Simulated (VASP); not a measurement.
The system is MgF2.

```xyz
3
Lattice="0.0000 2.4613 2.4613 2.4613 0.0000 2.4613 2.4613 2.4613 0.0000" Properties=species:S:1:pos:R:3 pbc="T T T"
Mg    0.0000    0.0000    0.0000
F     1.2307    1.2307    1.2307
F     3.6920    3.6920    3.6920
```

Program: VASP 6.6.1. Alike in all runs: task single point; no spin polarisation; cell as given; smearing gaussian 0.01 eV.

Task: Order these runs on this cell by their pressure, lowest first.
A. level PBE; potentials or basis VASP PAW PBE potentials, release 64 (Mg, F); k mesh 6 × 6 × 6; cutoff (eV) 600
B. level HSE06; potentials or basis VASP PAW PBE potentials, release 64 (Mg, F); k mesh 4 × 4 × 4; cutoff (eV) 520; grid for exact exchange (PRECFOCK) Normal; share of exact exchange 0.25; screening parameter 0.2079 1/Å
C. level r2SCAN; potentials or basis VASP PAW PBE potentials, release 64 (Mg, F); k mesh 4 × 4 × 4; cutoff (eV) 660
D. level LDA; potentials or basis VASP PAW LDA potentials, release 64 (Mg, F); k mesh 4 × 4 × 4; cutoff (eV) 600

Result: D (-8.0 GPa), C (-1.7 GPa), B (0.3 GPa), A (4.1 GPa).

Caveats: some runs use coarse meshes; the structure was generated, so it needn't be the stable form of MgF2; the PAW data sets were made with another functional, which shifts forces and pressure a little (at least some runs); the cell stands under pressure (at least some runs).

Wall-clock times with 3 atoms in the input: LDA single point, 2.3 s; PBE single point, 4.7 s; r2SCAN single point, 15 s; HSE06 single point, 2 min. They ran on one MPI rank of AMD EPYC 9R45 (Zen 5). Launch command: `mpirun -np 1 vasp_std > vasp.out`. Each time covers all that its run computed. The hosts were shared, so the times are rough.
